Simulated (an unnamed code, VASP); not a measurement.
**Two plane-wave programs on BN**

```
B N
1.0
     2.54870    0.00000    0.00000
    -1.27435    2.20723    0.00000
     0.00000    0.00000    6.33962
B N
2 2
Direct
  0.33333 0.66667 0.25000
  0.66667 0.33333 0.75000
  0.33333 0.66667 0.75000
  0.66667 0.33333 0.25000
```

Alike in both runs: task single point; functional LDA; k mesh 12 × 12 × 4; occupations gaussian, width 0.05 eV; no spin polarisation.

|  | VASP | unnamed code |
| --- | --- | --- |
| version | VASP 6.6.1 | unnamed code |
| potentials or method | VASP PAW LDA potentials, release 64 (B, N), cutoff 520 eV | scalar-relativistic, plane waves, PAW |
| valence electrons in the cell | 16 | 16 |

VASP gave:

* gap on the k mesh at the Fermi level (eV): 3.88
* least direct gap on the mesh (eV): 4.21
* pressure (GPa): -15.9
* traceless stress, the component that is largest in VASP (GPa): 16.34

Task: Estimate the unnamed code's values.

Result: gap on the k mesh at the Fermi level (eV): 3.89; least direct gap on the mesh (eV): 4.22; pressure (GPa): -16.5; traceless stress, the component that is largest in VASP (GPa): 17.07.

LDA's correlation is that of Perdew and Zunger in VASP and of Perdew and Wang (1992) in the unnamed code.

Run times:

|  | VASP | unnamed code |
| --- | --- | --- |
| wall time | not given | 1.3 s |
| run on | 1 core | 1 thread |
| processor | Intel Xeon 8259CL | Intel Xeon 6975P-C (Granite Rapids) |
| launch command | `mpirun -np 1 vasp_std > vasp.out` | `dft run input.yaml --threads 1 --pin off --max-ram 2048MiB --backend cpu --events-out ev --progress --plain --runs-dir out` |

Each run was timed once on a shared host, so it is rough. A time includes anything else that the run computed. The unnamed code was a development build.
